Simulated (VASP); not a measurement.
Write the native input for VASP 6.6.1 that does the following.

| Property | Result |
| --- | --- |
| Task | single point |
| Functional | BLYP |
| Potentials or basis | VASP PAW PBE potentials, release 64 (Co) |
| Cutoff | 520 eV |
| k mesh | 18 × 18 × 18 |
| Occupations | fermi-dirac, width 0.1 eV |
| Spin | no spin polarisation |
| Dipole correction | no |
| Further INCAR settings | ALGO = Normal; EDIFF = 1e-07; NBANDS = 10 |

The structure of Co lies in POSCAR:

```
Co
1.0
   -1.4222015032      1.4222015032      1.4222015032
    1.4222015032     -1.4222015032      1.4222015032
    1.4222015032      1.4222015032     -1.4222015032
Co
1
Direct
    0.0000000000      0.0000000000      0.0000000000
```

This cell differs from its parent crystal: volume scaled by 1.04.

One way to write it, as run:

INCAR

```
SYSTEM = Co
PREC     = Accurate       ! precision mode
ENCUT    = 520            ! plane-wave cutoff, eV
EDIFF    = 1E-7           ! SCF threshold, eV
ISMEAR   = -1             ! smearing method
SIGMA    = 0.1            ! smearing width, eV
LREAL    = .FALSE.        ! projectors in reciprocal space
LASPH    = .TRUE.         ! aspherical terms in the spheres
NELM     = 100            ! most SCF steps
ALGO     = Normal         ! electronic algorithm
ISIF     = 2              ! what is computed and relaxed
LWAVE    = .FALSE.        ! write WAVECAR
LCHARG   = .TRUE.         ! write CHGCAR
GGA      = B5             ! functional
ALDAX    = 1.0          
AGGAX    = 1.0          
AGGAC    = 1.0          
ALDAC    = 0.0          
LELF     = .TRUE.         ! ELF
LVHAR    = .TRUE.       
NBANDS   = 10             ! bands
```

KPOINTS

```
regular mesh
0
G
  18 18 18
  0 0 0
```

Potentials or basis: VASP PAW PBE potentials, release 64 (Co).

Launch:

```console
$ cat potpaw_PBE.64/Co/POTCAR > POTCAR
$ mpirun -np 1 vasp_std > vasp.out
```

It gave:

```
Pressure : -7.4 GPa
```

Caveat: the PAW data sets were made with another functional, which shifts forces and pressure a little; the run has no spin polarisation.

Run time: 13 s on 1 thread of Intel Xeon 6975P-C, with other jobs on the host, peak memory 0.13 GiB.
